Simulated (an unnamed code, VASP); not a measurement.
**One calculation of ZnCd3Se3S, two programs**

```
Zn Cd Se S
1.0
     4.25565    2.45700    3.45863
    -4.25565    2.45700    3.45863
     0.00000   -4.91400    3.45863
Zn Cd Se S
1 3 3 1
Direct
  0.99192 0.99192 0.99192
  0.50646 0.99604 0.50646
  0.99604 0.50646 0.50646
  0.50646 0.50646 0.99604
  0.23749 0.76242 0.23749
  0.76242 0.23749 0.23749
  0.23749 0.23749 0.76242
  0.76173 0.76173 0.76173
```

Alike in both runs: task single point; functional PBE; k mesh 6 × 6 × 6; occupations gaussian, width 0.02 eV; no spin polarisation.

```csv
,VASP,unnamed code
version,VASP 6.6.1,unnamed code
potentials or method,"VASP PAW PBE potentials, release 64 (Zn, Cd, Se, S)","scalar-relativistic, plane waves, PAW"
plane-wave cutoff (eV),520,420
valence electrons in the cell,72,126
```

|  | VASP | unnamed code | unnamed code less VASP |
| --- | --- | --- | --- |
| gap on the k mesh at the Fermi level (eV) | 0.70 | 0.70 | +0.001 |
| least direct gap on the mesh (eV) | 0.70 | 0.70 | +0.001 |

VASP's potentials hold 72 valence electrons a cell and the unnamed code's 126, so a difference there can come from the potentials and not from the codes.

How long it took:

- unnamed code: 71 s of wall time on 1 thread of an Intel Xeon Platinum 8259CL (Skylake/Cascade Lake), started by `dft run input.yaml --threads 1 --pin off --max-ram 2560MiB --backend cpu --events-out ev --progress --plain --runs-dir out`.

Each time is that of a single run on a host shared with other jobs, which can slow it. A run may also have computed things that aren't shown. The unnamed code was a development build. These times show the scale of the cost.
